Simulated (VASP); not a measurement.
Set up this calculation in VASP 6.6.1, as the native input.

| Property | Result |
| --- | --- |
| Task | single point |
| Functional | PBE |
| Potentials or basis | VASP PAW PBE potentials, release 64 (Pd) |
| Cutoff | 290 eV |
| k mesh | 15 × 15 × 8 |
| Occupations | tetrahedron, width 0.1 eV |
| Spin | no spin polarisation |
| Tolerance level | tight |
| Purpose | density of states |
| K density | 12 × 12 × 7 |
| Further INCAR settings | ALGO = Normal; EDIFF = 1e-06; NBANDS = 26 |

Pd:

```
CELL_PARAMETERS angstrom
2.78367 0.00000 0.00000
-1.39183 2.41072 0.00000
0.00000 0.00000 4.62889
ATOMIC_POSITIONS crystal
Pd 0.33333 0.66667 0.25000
Pd 0.66667 0.33333 0.75000
```

This isn't the form of Pd at room conditions, which is fcc.

One way to write it, as run:

POSCAR

```
Pd
1.0
    2.7836650458      0.0000000000      0.0000000000
   -1.3918325229      2.4107246453      0.0000000000
    0.0000000000      0.0000000000      4.6288930000
Pd
2
Direct
    0.3333333333      0.6666666667      0.2500000000
    0.6666666667      0.3333333333      0.7500000000
```

INCAR.step1

```
  GGA = PE
  ISMEAR = 1
  SIGMA = 0.1
  LWAVE = False
  LCHARG = True
  NBANDS = 26
  PREC = Accurate
  LASPH = True
  LREAL = False
  ALGO = Normal
  EDIFF = 1E-6
  NELM = 120
  GGA_COMPAT = False
  ENCUT = 290
  LMAXMIX = 4
```

KPOINTS.step1

```
k-points
0
Gamma
  12 12 7
```

INCAR.step2

```
  GGA = PE
  ISMEAR = -5
  LWAVE = False
  LCHARG = False
  NBANDS = 26
  PREC = Accurate
  LASPH = True
  LREAL = False
  ALGO = Normal
  EDIFF = 1E-6
  NELM = 120
  GGA_COMPAT = False
  ENCUT = 290
  LMAXMIX = 4
  NEDOS = 2001
  LORBIT = 11
  EMIN = -8.0625
  EMAX = 16.9375
  ICHARG = 11
```

KPOINTS.step2

```
Automatic mesh
0
Gamma
  15 15 8
  0 0 0
```

Potentials or basis: VASP PAW PBE potentials, release 64 (Pd).

Run with:

```console
$ cat potpaw_PBE.64/Pd/POTCAR > POTCAR
$ cp INCAR.step1 INCAR
$ cp KPOINTS.step1 KPOINTS
$ mpirun -np 1 vasp_std > vasp.out
$ cp INCAR.step2 INCAR
$ cp KPOINTS.step2 KPOINTS
$ mpirun -np 1 vasp_std > vasp.out
```

It gave:

```yaml
Valence_electrons_inside_the_program's_atomic_spheres: Pd 9.32
Density_of_states_at_the_Fermi_level: 3.15 states/eV/atom
```

It took 19 s on 1 thread of Intel(R) Xeon(R) 6975P-C (Granite Rapids), with other jobs on the host, peak memory 0.15 GiB.
